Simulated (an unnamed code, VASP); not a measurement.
# MoS2: VASP beside the unnamed code

File INCAR:

```
ALGO     = Normal         # electronic algorithm
EDIFF    = 1E-6           # SCF threshold, eV
ENCUT    = 520            # plane-wave cutoff, eV
GGA      = PS             # functional
ISIF     = 2              # what is computed and relaxed
ISMEAR   = 1              # smearing method
LASPH    = True           # aspherical terms in the spheres
LCHARG   = False          # write CHGCAR
LREAL    = False          # projectors in reciprocal space
LWAVE    = False          # write WAVECAR
NBANDS   = 35             # bands
NELM     = 60             # most SCF steps
PREC     = Accurate       # precision mode
SIGMA    = 0.106          # smearing width, eV
```

File KPOINTS:

```
k-points
0
Gamma
  12 12 4
```

Contents of POSCAR:

```
MoS2
1.0
    3.0484831574      0.0000000000      0.0000000000
   -1.5242415787      2.6400638573      0.0000000000
    0.0000000000      0.0000000000     14.6321094587
Mo S
2 4
Direct
    0.3333333333      0.6666666667      0.2500000000
    0.6666666667      0.3333333333      0.7500000000
    0.3333333333      0.6666666667      0.6259932117
    0.6666666667      0.3333333333      0.1259932117
    0.3333333333      0.6666666667      0.8740067883
    0.6666666667      0.3333333333      0.3740067883
```

Input for the unnamed code:

```yaml
crystal:
  lattice:
    - [3.0484831574, 0.0, 0.0]
    - [-1.5242415787, 2.6400638573, 0.0]
    - [0.0, 0.0, 14.6321094587]
  atoms:
    - { symbol: Mo, position: [0.3333333333, 0.6666666667, 0.25] }
    - { symbol: Mo, position: [0.6666666667, 0.3333333333, 0.75] }
    - { symbol: S, position: [0.3333333333, 0.6666666667, 0.6259932117] }
    - { symbol: S, position: [0.6666666667, 0.3333333333, 0.1259932117] }
    - { symbol: S, position: [0.3333333333, 0.6666666667, 0.8740067883] }
    - { symbol: S, position: [0.6666666667, 0.3333333333, 0.3740067883] }
basis:
  ecutwfc: 420
kpoints:
  mp_grid: { grid: [12, 12, 4] }
hamiltonian:
  xc: pbesol
scf:
  occupations: { method: cold, width: 0.2 }
output:
  forces: true
  stress: true
  eigenvalues: true
```

Alike in both runs: task single point; functional PBEsol; k mesh 12 × 12 × 4; no spin polarisation.

```csv
,VASP,unnamed code
version,VASP 6.6.1,unnamed code
potentials or method,"VASP PAW PBE potentials, release 64 (Mo_sv, S)","scalar-relativistic, plane waves, PAW"
plane-wave cutoff (eV),520,420
occupations,"methfessel-paxton of order 1, width 0.106 eV","cold, width 0.2 eV"
valence electrons in the cell,52,52
```

The unnamed code gave:

- gap on the k mesh at the Fermi level (eV): 0.73
- least direct gap on the mesh (eV): 1.23
- pressure (GPa): -12.0
- traceless stress, the component that is largest in VASP (GPa): -20.30
- rms of the force components (eV/Å): 1.510

Task: Estimate VASP's values.

Result: gap on the k mesh at the Fermi level (eV): 0.73; least direct gap on the mesh (eV): 1.23; pressure (GPa): -11.9; traceless stress, the component that is largest in VASP (GPa): -20.38; rms of the force components (eV/Å): 1.510.

VASP's potentials were made for PBE, not for PBEsol. Atom by atom the forces differ by 0.000 eV/Å (rms over components).

Run times:

|  | VASP | unnamed code |
| --- | --- | --- |
| wall time | not given | 5.8 s |
| run on | 1 core | 2 threads |
| processor | Intel Xeon 8259CL | AMD EPYC 7R43 (Zen 3) |
| launch command | `mpirun -np 1 vasp_std > vasp.out` | `dft run input.yaml --threads 2 --pin off --max-ram 4096MiB --backend cpu --events-out ev --progress --plain --runs-dir out` |

Each run was timed once on a shared host, so it is rough. A run may also have computed things that aren't shown. The unnamed code was a development build.
